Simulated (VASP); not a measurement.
# MgS (P4_12_12) in VASP: notebook, part 2 of 2

VASP 6.6.1. The steps go on from the part before.

**3. Relaxation of shape and atoms at fixed volume, PBE (23.76 Å³/atom)**

This run uses another cell than the first one, of 23.76 Å³/atom.

INCAR reads:

```
SYSTEM = MgS
PREC     = Accurate       ! precision mode
ENCUT    = 600            ! plane-wave cutoff, eV
EDIFF    = 1E-7           ! SCF threshold, eV
ISMEAR   = 0              ! smearing method
SIGMA    = 0.02           ! smearing width, eV
LREAL    = .FALSE.        ! projectors in reciprocal space
LASPH    = .TRUE.         ! aspherical terms in the spheres
NELM     = 60             ! most SCF steps
ALGO     = Normal         ! electronic algorithm
ISIF     = 4              ! what is computed and relaxed
LWAVE    = .FALSE.        ! write WAVECAR
LCHARG   = .FALSE.        ! write CHGCAR
GGA      = PE             ! functional
IBRION   = 2              ! ionic algorithm
NSW      = 50             ! ionic steps
EDIFFG   = -0.01          ! ionic threshold
```

KPOINTS reads:

```
regular mesh
0
G
  4 4 6
  0 0 0
```

POSCAR reads:

```
MgS
1.0
    7.1134947604      0.0000000000      0.0000000000
    0.0000000000      7.1134947604      0.0000000000
    0.0000000000      0.0000000000      3.7558208122
Mg S
4 4
Direct
    0.6643331686      0.6643331686      0.5000000000
    0.1643331686      0.8356668314      0.2500000000
    0.3356668314      0.3356668314      0.0000000000
    0.8356668314      0.1643331686      0.7500000000
    0.8321470247      0.8321470247      0.0000000000
    0.3321470247      0.6678529753      0.7500000000
    0.1678529753      0.1678529753      0.5000000000
    0.6678529753      0.3321470247      0.2500000000
```

Potentials or basis: VASP PAW PBE potentials, release 64 (Mg, S).

Launch:

```bash
cat potpaw_PBE.64/Mg/POTCAR potpaw_PBE.64/S/POTCAR > POTCAR
mpirun -np 1 vasp_std > vasp.out
```

OUTCAR:

```text
SYSTEM = MgS
   PREC = Accurate
   ENCUT = 600
   EDIFF = 1E-7
   ISMEAR = 0
   LREAL = .FALSE.
   LASPH = .TRUE.
   NELM = 60
   ISIF = 4
   GGA = PE
   IBRION = 2
   NSW = 50
   EDIFFG = -0.01

 ion  position               nearest neighbor table
   1  0.664  0.664  0.500-   5 2.53   5 2.53   8 2.54   6 2.54
   2  0.164  0.836  0.250-   6 2.53   6 2.53   7 2.54   5 2.54
   3  0.336  0.336  0.000-   7 2.53   7 2.53   8 2.54   6 2.54
   4  0.836  0.164  0.750-   8 2.53   8 2.53   5 2.54   7 2.54
   5  0.832  0.832  0.000-   1 2.53   1 2.53   4 2.54   2 2.54
   6  0.332  0.668  0.750-   2 2.53   2 2.53   3 2.54   1 2.54
   7  0.168  0.168  0.500-   3 2.53   3 2.53   4 2.54   2 2.54
   8  0.668  0.332  0.250-   4 2.53   4 2.53   1 2.54   3 2.54

  LATTYP: Found a simple tetragonal cell.
 ALAT       =     7.1134947604
 C/A-ratio  =     0.5279853207

  Lattice vectors:

 A1 = (   7.1134947604,   0.0000000000,   0.0000000000)
 A2 = (   0.0000000000,   7.1134947604,   0.0000000000)
 A3 = (   0.0000000000,   0.0000000000,   3.7558208122)

Analysis of symmetry for initial positions (statically):
=====================================================================
 Subroutine PRICEL returns:
 Original cell was already a primitive cell.

 Routine SETGRP: Setting up the symmetry group for a
 simple tetragonal supercell.

 Subroutine GETGRP returns: Found  8 space group operations
 (whereof  2 operations were pure point group operations)
 out of a pool of 16 trial point group operations.

The static configuration has the point symmetry C_2 .
 The point group associated with its full space group is D_4 .

Analysis of symmetry for dynamics (positions and initial velocities):
=====================================================================
 Subroutine PRICEL returns:
 Original cell was already a primitive cell.

 Routine SETGRP: Setting up the symmetry group for a
 simple tetragonal supercell.

 Subroutine GETGRP returns: Found  8 space group operations
 (whereof  2 operations were pure point group operations)
 out of a pool of 16 trial point group operations.

The dynamic configuration has the point symmetry C_2 .
 The point group associated with its full space group is D_4 .

 Subroutine INISYM returns: Found  8 space group operations
 (whereof  2 operations are pure point group operations),
 and found     1 'primitive' translations

----------------------------------------------------------------------------------------

                                     Primitive cell

  volume of cell :     190.0513

  direct lattice vectors                    reciprocal lattice vectors
     7.113494760  0.000000000  0.000000000     0.140577878  0.000000000  0.000000000
     0.000000000  7.113494760  0.000000000     0.000000000  0.140577878  0.000000000
[... 142 lines left out ...]
  ext. energy  EPLUGINS =         0.00000000
  ---------------------------------------------------
  free energy    TOTEN  =       -32.83258769 eV

  energy without entropy =      -32.83258769  energy(sigma->0) =      -32.83258769

------------------------ aborting loop because EDIFF is reached ----------------------------------------

  FORCE on cell =-STRESS in cart. coord.  units (eV):
  Direction    XX          YY          ZZ          XY          YZ          ZX
  --------------------------------------------------------------------------------------
  -------------------------------------------------------------------------------------
  Total       -3.5960290     -3.5960290     -3.7060868      0.0000000     -0.0000000      0.0000000
  in kB      -30.3153695    -30.3153695    -31.2431826      0.0000000     -0.0000000      0.0000000
  external PRESSURE =     -30.6246405 kB  Pullay stress =       0.0000000 kB

 VOLUME and BASIS-vectors are now :
 -----------------------------------------------------------------------------
  energy-cutoff  :      600.00
  volume of cell :      190.05
      direct lattice vectors                 reciprocal lattice vectors
     7.113494760  0.000000000  0.000000000     0.140577878  0.000000000  0.000000000
     0.000000000  7.113494760  0.000000000     0.000000000  0.140577878  0.000000000
     0.000000000  0.000000000  3.755820812     0.000000000  0.000000000  0.266253384

 POSITION                                       TOTAL-FORCE (eV/Angst)
 -----------------------------------------------------------------------------------
      4.72573      4.72573      1.87791         0.007628      0.007628     -0.000000
      1.16898      5.94451      0.93896         0.007628     -0.007628     -0.000000
      2.38776      2.38776      0.00000        -0.007628     -0.007628     -0.000000
      5.94451      1.16898      2.81687        -0.007628      0.007628     -0.000000
      5.91947      5.91947      0.00000        -0.005529     -0.005529     -0.000000
      2.36273      4.75077      2.81687        -0.005529      0.005529      0.000000
      1.19402      1.19402      1.87791         0.005529      0.005529     -0.000000
      4.75077      2.36273      0.93896         0.005529     -0.005529     -0.000000
 -----------------------------------------------------------------------------------
    total drift:                               -0.000000      0.000000     -0.000000

  FREE ENERGIE OF THE ION-ELECTRON SYSTEM (eV)
  ---------------------------------------------------
  free  energy   TOTEN  =       -32.8325876879 eV

  energy  without entropy=      -32.8325876879  energy(sigma->0) =      -32.83258769

--------------------------------------- Ionic step        2  -------------------------------------------

 number of electron      31.9999998 magnetization

 Free energy of the ion-electron system (eV)
  ---------------------------------------------------
  ext. energy  EPLUGINS =         0.00000000
  ---------------------------------------------------
  free energy    TOTEN  =       -32.83264217 eV

  energy without entropy =      -32.83264217  energy(sigma->0) =      -32.83264217

 E-fermi :   1.3564     XC(G=0):  -8.2242

 val. band max:        1.2640924094   @ k =   0.0000   0.0000   0.0000
 cond. band min:       3.8344239573   @ k =   0.0000   0.0000   0.0000
 fundamental gap:      2.5703315479
 Fermi energy:         1.3564181188

 k-point     1 :       0.0000    0.0000    0.0000
  band No.  band energies     occupation
      1     -10.3061      2.00000
      2      -9.6216      2.00000
      3      -9.6216      2.00000
      4      -9.5729      2.00000
      5      -2.5569      2.00000
      6      -1.3796      2.00000
[... 565 lines left out ...]
     20       5.4777      0.00000
     21       6.8661      0.00000

------------------------ aborting loop because EDIFF is reached ----------------------------------------

  FORCE on cell =-STRESS in cart. coord.  units (eV):
  Direction    XX          YY          ZZ          XY          YZ          ZX
  --------------------------------------------------------------------------------------
  -------------------------------------------------------------------------------------
  Total       -3.6165791     -3.6165791     -3.6485681     -0.0000000      0.0000000      0.0000000
  in kB      -30.4886124    -30.4886124    -30.7582867     -0.0000000      0.0000000      0.0000000
  external PRESSURE =     -30.5785038 kB  Pullay stress =       0.0000000 kB

 VOLUME and BASIS-vectors are now :
 -----------------------------------------------------------------------------
  energy-cutoff  :      600.00
  volume of cell :      190.05
      direct lattice vectors                 reciprocal lattice vectors
     7.115068815  0.000000000  0.000000000     0.140546778  0.000000000  0.000000000
     0.000000000  7.115068815 -0.000000000    -0.000000000  0.140546778  0.000000000
     0.000000000 -0.000000000  3.754159208    -0.000000000  0.000000000  0.266371228

 POSITION                                       TOTAL-FORCE (eV/Angst)
 -----------------------------------------------------------------------------------
      4.72714      4.72714      1.87708         0.003880      0.003880     -0.000000
      1.16961      5.94546      0.93854         0.003880     -0.003880      0.000000
      2.38792      2.38792      3.75416        -0.003880     -0.003880      0.000000
      5.94546      1.16961      2.81562        -0.003880      0.003880     -0.000000
      5.92052      5.92052      3.75416        -0.000740     -0.000740      0.000000
      2.36298      4.75209      2.81562        -0.000740      0.000740     -0.000000
      1.19455      1.19455      1.87708         0.000740      0.000740     -0.000000
      4.75209      2.36298      0.93854         0.000740     -0.000740      0.000000
 -----------------------------------------------------------------------------------
    total drift:                               -0.000000      0.000000      0.000000

  FREE ENERGIE OF THE ION-ELECTRON SYSTEM (eV)
  ---------------------------------------------------
  free  energy   TOTEN  =       -32.8326421743 eV

  energy  without entropy=      -32.8326421743  energy(sigma->0) =      -32.83264217

 reached required accuracy - stopping structural energy minimisation
```

It took 4.4 min on 1 thread of Intel Xeon 8259CL, shared host; peak memory 0.39 GiB.

What came out:

```yaml
Free_energy: -32.8326 eV
Energy_gained_by_relaxing: 0.0 meV/atom
Ionic_steps: 2
Pressure_after_relaxing: -3.1 GPa
Largest_force_after_relaxing: 0.005 eV/Å
Band_gap_on_the_k_mesh: 2.57 eV
```

Forces in eV/Å, atoms in the order of the input:
```
Mg   0.004  0.004  0.000
Mg   0.004 -0.004  0.000
Mg  -0.004 -0.004  0.000
Mg  -0.004  0.004  0.000
S   -0.001 -0.001  0.000
S   -0.001  0.001  0.000
S    0.001  0.001  0.000
S    0.001 -0.001  0.000
```

Final structure:
```yaml
crystal:
  lattice:
    - [7.11507, 0.00000, 0.00000]
    - [0.00000, 7.11507, 0.00000]
    - [0.00000, 0.00000, 3.75416]
  atoms:
    - { symbol: Mg, position: [0.66438, 0.66438, 0.50000] }
    - { symbol: Mg, position: [0.16438, 0.83562, 0.25000] }
    - { symbol: Mg, position: [0.33562, 0.33562, 0.00000] }
    - { symbol: Mg, position: [0.83562, 0.16438, 0.75000] }
    - { symbol: S, position: [0.83211, 0.83211, 0.00000] }
    - { symbol: S, position: [0.33211, 0.66789, 0.75000] }
    - { symbol: S, position: [0.16789, 0.16789, 0.50000] }
    - { symbol: S, position: [0.66789, 0.33211, 0.25000] }
```

**4. Relaxation of shape and atoms at fixed volume, PBE (24.65 Å³/atom)**

This run uses another cell than the first one, of 24.65 Å³/atom.

INCAR reads:

```
PREC = Accurate
ENCUT = 600
EDIFF = 1E-6
ISMEAR = 0
SIGMA = 0.02
LREAL = F
LASPH = T
NELM = 60
ALGO = Normal
ISIF = 4
LWAVE = F
LCHARG = F
GGA = PE
IBRION = 2
NSW = 50
EDIFFG = -0.01
```

KPOINTS reads:

```
regular mesh
0
Gamma
  4 4 6
```

POSCAR: that of step 3 with these lines changed.

```diff
@@ -2,5 +2,5 @@
 1.0
-    7.1134947604      0.0000000000      0.0000000000
-    0.0000000000      7.1134947604      0.0000000000
-    0.0000000000      0.0000000000      3.7558208122
+    7.2018701914      0.0000000000      0.0000000000
+    0.0000000000      7.2018701914      0.0000000000
+    0.0000000000      0.0000000000      3.8024817425
 Mg S
```

Launch:

```bash
cat potpaw_PBE.64/Mg/POTCAR potpaw_PBE.64/S/POTCAR > POTCAR
mpirun -np 1 vasp_std > vasp.out
```

Run time: 7 min. Hardware: 1 thread of Intel Xeon 8259CL, shared host; peak memory 0.39 GiB.

It converged, with:

* Free energy: -32.6613 eV
* Energy gained by relaxing: 0.1 meV/atom
* Ionic steps: 5
* Pressure after relaxing: -4.6 GPa
* Largest force after relaxing: 0.010 eV/Å
* Band gap on the k mesh: 2.40 eV

Forces on the atoms (eV/Å):
```
Mg   0.007  0.007  0.000
Mg   0.007 -0.007  0.000
Mg  -0.007 -0.007  0.000
Mg  -0.007  0.007  0.000
S    0.005  0.005  0.000
S    0.005 -0.005  0.000
S   -0.005 -0.005  0.000
S   -0.005  0.005  0.000
```

Step by step:
```csv
step,energy change (eV),largest force (eV/Å),pressure (GPa),volume (Å³)
1,0.0000,0.0202,-4.57,197.22
2,-0.0004,0.0126,-4.56,197.22
3,-0.0005,0.0122,-4.56,197.22
4,-0.0005,0.0113,-4.56,197.22
5,-0.0004,0.0097,-4.56,197.22
```

Final structure:
```yaml
crystal:
  lattice:
    - [7.20847, 0.00000, 0.00000]
    - [0.00000, 7.20847, 0.00000]
    - [0.00000, 0.00000, 3.79553]
  atoms:
    - { symbol: Mg, position: [0.66446, 0.66446, 0.50000] }
    - { symbol: Mg, position: [0.16446, 0.83554, 0.25000] }
    - { symbol: Mg, position: [0.33554, 0.33554, 0.00000] }
    - { symbol: Mg, position: [0.83554, 0.16446, 0.75000] }
    - { symbol: S, position: [0.83212, 0.83212, 0.00000] }
    - { symbol: S, position: [0.33212, 0.66788, 0.75000] }
    - { symbol: S, position: [0.16788, 0.16788, 0.50000] }
    - { symbol: S, position: [0.66788, 0.33212, 0.25000] }
```

Levels at points of the mesh, in eV from the valence-band top:
| k point | band 12 | band 13 | band 14 | band 15 | band 16 | band 17 | band 18 | band 19 | band 20 | band 21 |
| --- | --- | --- | --- | --- | --- | --- | --- | --- | --- | --- |
| (0.00, 0.00, 0.00) | -0.42 | -0.17 | -0.17 | -0.12 | 0.00 | 2.40 | 4.61 | 4.61 | 5.77 | 5.90 |
| (0.50, 0.00, 0.00) | -0.77 | -0.30 | -0.30 | -0.10 | -0.10 | 3.91 | 3.91 | 4.59 | 4.59 | 5.80 |
| (0.50, 0.50, 0.00) | -0.88 | -0.19 | -0.19 | -0.09 | -0.09 | 4.25 | 4.25 | 4.26 | 4.26 | 5.66 |
| (0.00, 0.00, 0.50) | -1.46 | -0.80 | -0.80 | -0.63 | -0.63 | 3.65 | 3.65 | 4.50 | 4.50 | 5.96 |
| (0.50, 0.00, 0.50) | -1.57 | -0.76 | -0.76 | -0.39 | -0.39 | 3.95 | 3.95 | 4.51 | 4.51 | 4.97 |
| (0.50, 0.50, 0.50) | -1.47 | -0.70 | -0.70 | -0.70 | -0.70 | 4.14 | 4.14 | 4.14 | 4.14 | 5.55 |

**5. Summary**

```tsv
cell	gap on the mesh (eV)	pressure (GPa)	largest force (eV/Å)
relaxed from a = 7.037, b = 7.037, c = 3.730 Å, 8 atoms, atomic positions A	2.71	-1.7	0.01
relaxed from a = 7.113, b = 7.113, c = 3.756 Å, 8 atoms, atomic positions B	2.57	-3.1	0.01
relaxed from a = 7.202, b = 7.202, c = 3.802 Å, 8 atoms, atomic positions B	2.40	-4.6	0.01
```

Alike in all rows: task relaxation of shape and atoms at fixed volume; level PBE; potentials or basis VASP PAW PBE potentials, release 64 (Mg, S); no spin polarisation; k mesh 4 × 4 × 6; cutoff (eV) 600; smearing gaussian 0.02 eV.

Total energies depend on the potentials used, so only differences within one code and one set of settings carry meaning.
